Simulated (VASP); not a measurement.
# MgGa2O2 (P-3m1) in VASP: relaxation of cell and atoms with PBE

Aim: the relaxation of cell and atoms of MgGa2O2 with PBE.

Everything below comes from runs of VASP 6.6.1. Logs are shortened: lines on timing, memory, paths and dates and some standing lists are left out, and cuts for length are marked.

## (1) The cell of the first run

Symmetry: P-3m1, No. 164, trigonal system. The conventional cell has a = 3.954 Å, b = 3.954 Å, c = 6.431 Å, α = 90.00°, β = 90.00°, γ = 120.00°. Mg (site symmetry -3m) has 6 Ga at 2.78 Å and 6 O at 3.29 Å within 3.7 Å. Ga (site symmetry 3m) has 4 O at 2.41 to 2.48 Å and 3 Mg at 2.78 Å within 3.2 Å. Within 3.3 Å of O (site symmetry 3m) lie 4 Ga at 2.41 to 2.48 Å and 3 O at 2.84 Å and 3 Mg at 3.29 Å.

The cell was generated, and may not be a known phase.

## (2) Relaxation of cell and atoms, PBE

INCAR

```
PREC = Accurate ; ENCUT = 600
EDIFF = 1E-7 ; ISMEAR = 0
SIGMA = 0.15 ; LREAL = False
LASPH = True ; NELM = 120
ALGO = Normal ; ISIF = 3
LWAVE = False ; LCHARG = False
GGA = PE ; IBRION = 2
NSW = 36 ; EDIFFG = -0.08
GGA_COMPAT = False ; NELMIN = 4
```

KPOINTS

```
Automatic mesh
0
Gamma
  4 4 2
```

POSCAR

```
MgGa2O2
1.0
    3.9535631600      0.0000000000      0.0000000000
   -1.9767815800      3.4238861300      0.0000000000
    0.0000000000      0.0000000000      6.4309032300
Mg Ga O
1 2 2
Direct
    0.0000000000      0.0000000000      0.0000000000
    0.3333333300      0.6666666700      0.2460000100
    0.6666666700      0.3333333300      0.7539999900
    0.3333333300      0.6666666700      0.6315000100
    0.6666666700      0.3333333300      0.3684999900
```

Potentials or basis: VASP PAW PBE potentials, release 64 (Mg, Ga_d, O).

Started as:

```sh
> cat potpaw_PBE.64/Mg/POTCAR potpaw_PBE.64/Ga_d/POTCAR potpaw_PBE.64/O/POTCAR > POTCAR
> mpirun -np 1 vasp_std > vasp.out
```

OUTCAR:

```text
PREC = Accurate
   ENCUT = 600
   EDIFF = 1E-7
   ISMEAR = 0
   LREAL = False
   LASPH = True
   NELM = 120
   ISIF = 3
   GGA = PE
   IBRION = 2
   NSW = 36
   EDIFFG = -0.08
   NELMIN = 4

 ion  position               nearest neighbor table
   1  0.000  0.000  0.000-   2 2.78   3 2.78   2 2.78   3 2.78   3 2.78   2 2.78
   2  0.333  0.667  0.246-   5 2.41   5 2.41   5 2.41   1 2.78   1 2.78   1 2.78
   3  0.667  0.333  0.754-   4 2.41   4 2.41   4 2.41   1 2.78   1 2.78   1 2.78
   4  0.333  0.667  0.632-   3 2.41   3 2.41   3 2.41
   5  0.667  0.333  0.368-   2 2.41   2 2.41   2 2.41

  LATTYP: Found a hexagonal cell.
 ALAT       =     3.9535631600
 C/A-ratio  =     1.6266094583

  Lattice vectors:

 A1 = (   3.9535631600,   0.0000000000,   0.0000000000)
 A2 = (  -1.9767815800,   3.4238861300,   0.0000000000)
 A3 = (   0.0000000000,   0.0000000000,   6.4309032300)

Analysis of symmetry for initial positions (statically):
=====================================================================
 Subroutine PRICEL returns:
 Original cell was already a primitive cell.

 Routine SETGRP: Setting up the symmetry group for a
 hexagonal supercell.

 Subroutine GETGRP returns: Found 12 space group operations
 (whereof 12 operations were pure point group operations)
 out of a pool of 24 trial point group operations.

The static configuration has the point symmetry D_3d.

Analysis of symmetry for dynamics (positions and initial velocities):
=====================================================================
 Subroutine PRICEL returns:
 Original cell was already a primitive cell.

 Routine SETGRP: Setting up the symmetry group for a
 hexagonal supercell.

 Subroutine GETGRP returns: Found 12 space group operations
 (whereof 12 operations were pure point group operations)
 out of a pool of 24 trial point group operations.

The dynamic configuration has the point symmetry D_3d.

 Subroutine INISYM returns: Found 12 space group operations
 (whereof 12 operations are pure point group operations),
 and found     1 'primitive' translations

----------------------------------------------------------------------------------------

                                     Primitive cell

  volume of cell :      87.0522

  direct lattice vectors                    reciprocal lattice vectors
     3.953563160  0.000000000  0.000000000     0.252936392  0.146032894  0.000000000
    -1.976781580  3.423886130  0.000000000     0.000000000  0.292065788  0.000000000
     0.000000000  0.000000000  6.430903230     0.000000000  0.000000000  0.155499152

  length of vectors
     3.953563160  3.953563158  6.430903230     0.292065788  0.292065788  0.155499152

  position of ions in fractional coordinates (direct lattice)
     0.000000000  0.000000000  0.000000000
     0.333333330  0.666666670  0.246000010
     0.666666670  0.333333330  0.753999990
     0.333333330  0.666666670  0.631500010
     0.666666670  0.333333330  0.368499990

  ion indices of the primitive-cell ions
   primitive index   ion index
                 1           1
                 2           2
                 3           3
                 4           4
                 5           5

----------------------------------------------------------------------------------------

 KPOINTS: Automatic mesh

Automatic generation of k-mesh.
 Grid dimensions read from file:
 generate k-points for:    4    4    2

 Generating k-lattice:

  Cartesian coordinates                     Fractional coordinates (reciprocal lattice)
     0.063234098  0.036508223  0.000000000     0.250000000  0.000000000  0.000000000
     0.000000000  0.073016447  0.000000000     0.000000000  0.250000000  0.000000000
     0.000000000  0.000000000  0.077749576     0.000000000  0.000000000  0.500000000

  Length of vectors
     0.073016447  0.073016447  0.077749576

  Shift w.r.t. Gamma in fractional coordinates (k-lattice)
     0.000000000  0.000000000  0.000000000

 Subroutine IBZKPT returns following result:
 ===========================================

 Found      8 irreducible k-points:

 Following reciprocal coordinates:
            Coordinates               Weight
  0.000000  0.000000  0.000000      1.000000
  0.250000  0.000000  0.000000      6.000000
  0.500000  0.000000  0.000000      3.000000
  0.250000  0.250000  0.000000      6.000000
  0.000000  0.000000  0.500000      1.000000
  0.250000  0.000000  0.500000      6.000000
  0.500000  0.000000  0.500000      3.000000
  0.250000  0.250000  0.500000      6.000000
   k-points           NKPTS =      8   k-points in BZ     NKDIM =      8   number of bands    NBANDS=     24
   number of dos      NEDOS =    301   number of ions     NIONS =      5
   total plane-waves  NPLWV =  55296
   dimension x,y,z NGX =    32 NGY =   32 NGZ =   54
   dimension x,y,z NGXF=    64 NGYF=   64 NGZF=  108
   ions per type =               1   2   2
   NGX,Y,Z   is equivalent  to a cutoff of  13.46, 13.46, 13.96 a.u.
   NGXF,Y,Z  is equivalent  to a cutoff of  26.91, 26.91, 27.92 a.u.
 SYSTEM =  unknown system
   PREC   = accura    normal or accurate (medium, high low for compatibility)
   ISTART =      0    job   : 0-new  1-cont  2-samecut
   ICHARG =      2    charge: 1-file 2-atom 10-const
   ISPIN  =      1    spin polarized calculation?
   LNONCOLLINEAR =      F non collinear calculations
   LSORBIT =      F    spin-orbit coupling
   LASPH  =      T    aspherical Exc in radial PAW
   ENCUT  =  600.0 eV  44.10 Ry    6.64 a.u.   7.90  7.90 12.84*2*pi/ulx,y,z
   NELM   =    120;   NELMIN=  4; NELMDL= -5     # of ELM steps
   EDIFF  = 0.1E-06   stopping-criterion for ELM
   LREAL  =      F    real-space projection
   EDIFFG = -.8E-01   stopping-criterion for IOM
   NSW    =     36    number of steps for IOM
   IBRION =      2    ionic relax: 0-MD 1-quasi-New 2-CG
   NFREE  =      1    steps in history (QN), initial steepest desc. (CG)
   ISIF   =      3    stress and relaxation
   ISYM   =      2    0-nonsym 1-usesym 2-fastsym
   POTIM  = 0.5000    time-step for ionic-motion
   TEBEG  =    0.0;   TEEND  =   0.0 temperature during run
   PSTRESS=    0.0 pullay stress
   NELECT =      40.0000    total number of electrons
   NUPDOWN=      -1.0000    fix difference up-down
   EMIN   =  10.00;   EMAX   =-10.00  energy-range for DOS
   EFERMI =   0.00;   METHOD = LEGACY
   ISMEAR =     0;   SIGMA  =   0.15  broadening in eV -4-tet -1-fermi 0-gaus
   EFERMI_NEDOS =   21; number of points for ismear=-14 and -15
   IALGO  =     38    algorithm
   IMIX   =      4    mixing-type and parameters
     AMIX     =   0.40;   BMIX     =  1.00
     AMIX_MAG =   1.60;   BMIX_MAG =  1.00
  volume/ion in A,a.u.               =      17.41       117.49
  Fermi-wavevector in a.u.,A,eV,Ry     =   1.263285  2.387263 21.713405  1.595890
  Thomas-Fermi vector in A             =   2.396650
   LORBIT       =      0    0 simple, 1 ext, 2 COOP (PROOUT), +10 PAW based schemes
   GGA     = PE    functional components
   LHFCALC =     F    Hartree Fock is set to
   AEXX    =    0.0000 exact exchange contribution
   IVDW    =     0    specifies the selected vdW correction
   LEPSILON=     F    determine dielectric tensor
   LRPA    =     F    only Hartree local field effects (RPA)
 conjugate gradient relaxation of ions
 non-spin polarized calculation
 Gauss-broadening in eV      SIGMA  =   0.15
  energy-cutoff  :      600.00
  volume of cell :       87.05
 maximum number of plane-waves:      2920
 NGX is ok and might be reduce to    32
   NGX = 15   NGY = 15   NGZ = 25

--------------------------------------- Ionic step        1  -------------------------------------------

 number of electron      39.9999987 magnetization

 Free energy of the ion-electron system (eV)
  ---------------------------------------------------
  ext. energy  EPLUGINS =         0.00000000
  ---------------------------------------------------
  free energy    TOTEN  =       -19.00558478 eV

  energy without entropy =      -18.99743810  energy(sigma->0) =      -19.00151144

 E-fermi :   2.3917     XC(G=0):  -9.5740

 val. band max:        2.0678485812   @ k =   0.2500   0.0000   0.0000
 cond. band min:       2.4405731400   @ k =   0.5000   0.0000   0.5000
 fundamental gap:      0.3727245587
 Fermi energy:         2.3917221562

 k-point     1 :       0.0000    0.0000    0.0000
  band No.  band energies     occupation
      1     -14.4619      2.00000
      2     -13.7623      2.00000
      3     -12.0395      2.00000
      4     -12.0395      2.00000
      5     -12.0392      2.00000
      6     -12.0391      2.00000
[... 315 lines left out ...]
  FREE ENERGIE OF THE ION-ELECTRON SYSTEM (eV)
  ---------------------------------------------------
  free  energy   TOTEN  =       -21.0899184500 eV

  energy  without entropy=      -21.0881486774  energy(sigma->0) =      -21.08903356

 E-fermi :   4.3761     XC(G=0): -10.1411

 val. band max:        4.1680796600   @ k =   0.2500   0.2500   0.5000
 cond. band min:       4.5508081849   @ k =   0.5000   0.0000   0.5000
 fundamental gap:      0.3827285249
 Fermi energy:         4.3761457096

 k-point     1 :       0.0000    0.0000    0.0000
  band No.  band energies     occupation
      1     -15.3892      2.00000
      2     -14.2054      2.00000
      3     -10.5829      2.00000
      4     -10.5829      2.00000
      5     -10.5548      2.00000
      6     -10.5548      2.00000
[... 205 lines left out ...]
     23       7.7105      0.00000
     24       7.9039      0.00000

[... ionic steps 4 to 23 ...]

--------------------------------------- Ionic step       24  -------------------------------------------

 number of electron      40.0000001 magnetization

------------------------ aborting loop because EDIFF is reached ----------------------------------------

  FORCE on cell =-STRESS in cart. coord.  units (eV):
  Direction    XX          YY          ZZ          XY          YZ          ZX
  --------------------------------------------------------------------------------------
  -------------------------------------------------------------------------------------
  Total       -0.4338597     -0.4338597      0.1375273      0.0000000      0.0000000      0.0000000
  in kB       -9.6139535     -9.6139535      3.0474844      0.0000000      0.0000000      0.0000000
  external PRESSURE =      -5.3934742 kB  Pullay stress =       0.0000000 kB
[... 63 lines left out ...]
  energy  without entropy=      -22.5376425942  energy(sigma->0) =      -22.54283561

--------------------------------------- Ionic step       26  -------------------------------------------

 number of electron      39.9999980 magnetization

 Free energy of the ion-electron system (eV)
  ---------------------------------------------------
  ext. energy  EPLUGINS =         0.00000000
  ---------------------------------------------------
  free energy    TOTEN  =       -22.55116378 eV

  energy without entropy =      -22.54079581  energy(sigma->0) =      -22.54597980

 E-fermi :   4.3056     XC(G=0): -10.3561

 val. band max:        4.1979752914   @ k =   0.2500   0.2500   0.5000
 cond. band min:       5.3179003864   @ k =   0.5000   0.0000   0.5000
 fundamental gap:      1.1199250950
 Fermi energy:         4.3056026969

 k-point     1 :       0.0000    0.0000    0.0000
  band No.  band energies     occupation
      1     -15.5198      2.00000
      2     -15.0942      2.00000
      3     -10.5108      2.00000
      4     -10.5108      2.00000
      5     -10.5067      2.00000
      6     -10.5067      2.00000
[... 237 lines left out ...]
  FREE ENERGIE OF THE ION-ELECTRON SYSTEM (eV)
  ---------------------------------------------------
  free  energy   TOTEN  =       -22.5511637777 eV

  energy  without entropy=      -22.5407958145  energy(sigma->0) =      -22.54597980

 reached required accuracy - stopping structural energy minimisation
```

Run time: 5 min. Hardware: 1 thread of Intel Xeon 8481C, shared host; peak memory 0.26 GiB.

Results:

* Free energy: -22.5512 eV
* Relaxed volume: 14.49 Å³/atom
* Relaxed cell: a = 3.147 Å, b = 3.147 Å, c = 8.450 Å, α = 90.00°, β = 90.00°, γ = 120.00°
* Space group after relaxing (to 0.1 Å): P-3m1 (No. 164)
* Energy gained by relaxing: 709.1 meV/atom
* Ionic steps: 26
* Pressure after relaxing: -0.5 GPa
* Largest force after relaxing: 0.065 eV/Å
* Band gap on the k mesh: zero (bands 20 and 21 overlap by 0.05 eV)

Forces in eV/Å, atoms in the order of the input:
```
Mg   0.000  0.000  0.000
Ga   0.000  0.000 -0.020
Ga   0.000  0.000  0.020
O    0.000  0.000  0.065
O    0.000  0.000 -0.065
```

Step by step:
```csv
step,energy change (eV),largest force (eV/Å),pressure (GPa),volume (Å³)
1,0.0000,3.4823,-12.32,87.05
2,-1.9057,2.6134,-1.80,71.25
3,-2.0843,1.6645,8.14,65.52
4,-2.5506,0.8919,7.81,67.69
5,-2.5779,0.8570,8.32,68.37
6,-2.8435,0.7499,-4.56,77.57
7,-2.8523,0.7809,-2.95,76.03
8,-3.0068,0.2981,-2.44,75.49
9,-3.1133,0.6442,-1.26,74.59
10,-3.2364,0.3637,1.58,72.37
11,-3.2340,0.9652,6.15,69.96
12,-3.2574,0.5776,3.64,71.21
13,-3.3306,0.5309,1.05,72.68
14,-3.3445,0.5773,0.03,73.45
15,-3.3458,0.6005,-0.27,73.71
16,-3.3740,0.3329,-1.13,73.65
17,-3.3888,0.5673,-2.25,73.57
18,-3.4039,0.5634,-1.76,73.00
19,-3.4369,0.5445,-0.05,71.32
20,-3.4332,0.4466,4.05,68.02
21,-3.4475,0.5131,1.81,69.77
22,-3.4738,0.3353,1.97,69.84
23,-3.5161,0.2443,2.93,70.01
24,-3.5424,0.1047,-0.54,72.30
25,-3.5424,0.1037,-0.53,72.30
26,-3.5456,0.0649,-0.47,72.46
```

Final structure:
```
Mg Ga O
1.0
     3.14661    0.00000    0.00000
    -1.57331    2.72504    0.00000
     0.00000    0.00000    8.45007
Mg Ga O
1 2 2
Direct
  0.00000 0.00000 0.00000
  0.33333 0.66667 0.28361
  0.66667 0.33333 0.71639
  0.33333 0.66667 0.63158
  0.66667 0.33333 0.36842
```

Caveat: the k points lie up to 0.58 Å⁻¹ apart in the final cell; the volume moved by over 15 % at a fixed basis, so the end points are rough; the relaxation stopped at a loose force limit of 0.08 eV/Å, so its end isn't a converged minimum.

The gap in the log of VASP goes by the Fermi energy; the results here count the filled bands.